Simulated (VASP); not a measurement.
Write the native input for VASP 6.6.1 that does the following.

- Task: single point
- Functional: r2SCAN
- Potentials or basis: VASP PAW PBE potentials, release 64 (Pb_d, Se)
- Cutoff: 550 eV
- k mesh: 6 × 6 × 6
- Occupations: gaussian, width 0.1 eV
- Spin: no spin polarisation
- Dipole correction: no
- Further INCAR settings: ALGO = Normal; EDIFF = 1e-06; NBANDS = 17

PbSe:

```
Pb Se
1.0
     0.00000    3.06215    3.06215
     3.06215    0.00000    3.06215
     3.06215    3.06215    0.00000
Pb Se
1 1
Direct
  0.00000 0.00000 0.00000
  0.50000 0.50000 0.50000
```

The input as run:

POSCAR

```
PbSe
1.0
    0.0000000000      3.0621500000      3.0621500000
    3.0621500000      0.0000000000      3.0621500000
    3.0621500000      3.0621500000      0.0000000000
Pb Se
1 1
Direct
    0.0000000000      0.0000000000      0.0000000000
    0.5000000000      0.5000000000      0.5000000000
```

INCAR.step1

```
PREC = Accurate
ENCUT = 550
ISMEAR = 0
SIGMA = 0.1
LREAL = F
LASPH = T
NELM = 120
NBANDS = 17
GGA = PE
ALGO = Normal
EDIFF = 1E-5
LWAVE = T
LCHARG = F
GGA_COMPAT = F
```

INCAR.step2

```
PREC = Accurate
ENCUT = 550
EDIFF = 1E-6
ISMEAR = 0
SIGMA = 0.1
LREAL = F
LASPH = T
NELM = 120
ALGO = Normal
ISIF = 2
LWAVE = F
LCHARG = F
METAGGA = R2SCAN
LMIXTAU = T
NBANDS = 17
ISTART = 1
GGA_COMPAT = F
```

KPOINTS

```
regular mesh
0
Gamma
  6 6 6
```

Potentials or basis: VASP PAW PBE potentials, release 64 (Pb_d, Se).

Command:

```bash
$ cat potpaw_PBE.64/Pb_d/POTCAR potpaw_PBE.64/Se/POTCAR > POTCAR
$ cp INCAR.step1 INCAR
$ mpirun -np 1 vasp_std > vasp.out
$ cp INCAR.step2 INCAR
$ mpirun -np 1 vasp_std > vasp.out
```

Results of the run:

* Pressure: 1.4 GPa
* Band gap on the k mesh: 0.58 eV

Caveat: the PAW data sets were made with another functional, which shifts forces and pressure a little; spin-orbit coupling is left out, which moves the levels of the heavy elements.

Wall time 40 s on 1 thread of Intel Xeon 8481C, with other jobs on the host, peak memory 0.21 GiB.
